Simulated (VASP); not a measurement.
A run of VASP 6.6.1 is set up as follows.

The input INCAR:

```
  PREC = Accurate
  ENCUT = 500
  EDIFF = 1E-6
  ISMEAR = -1
  SIGMA = 0.05
  LREAL = False
  LASPH = True
  NELM = 120
  ALGO = Normal
  ISIF = 2
  LWAVE = False
  LCHARG = False
  GGA = CA
  NBANDS = 19
  GGA_COMPAT = False
```

Contents of KPOINTS:

```
Automatic mesh
0
Gamma
  10 10 5
```

File POSCAR:

```
Cd
1.0
    2.9155844008      0.0000000000      0.0000000000
   -1.4577922004      2.5249701579      0.0000000000
    0.0000000000      0.0000000000      5.4246187288
Cd
2
Direct
    0.3333333333      0.6666666667      0.2500000000
    0.6666666667      0.3333333333      0.7500000000
```

Potentials or basis: VASP PAW LDA potentials, release 64 (Cd).

Command:

```console
$ cat potpaw_LDA.64/Cd/POTCAR > POTCAR
$ mpirun -np 1 vasp_std > vasp.out
```

(1) Predict the pressure.

(2) Predict the band gap on the k mesh.

Results:

(1) 0.7 GPa.

(2) zero (bands 12 and 13 overlap by 3.90 eV).

The LDA single point behind this (2 atoms in its input) needed 22 s of wall time on one MPI rank of Intel Xeon 8481C. The host was shared, so the time is rough.
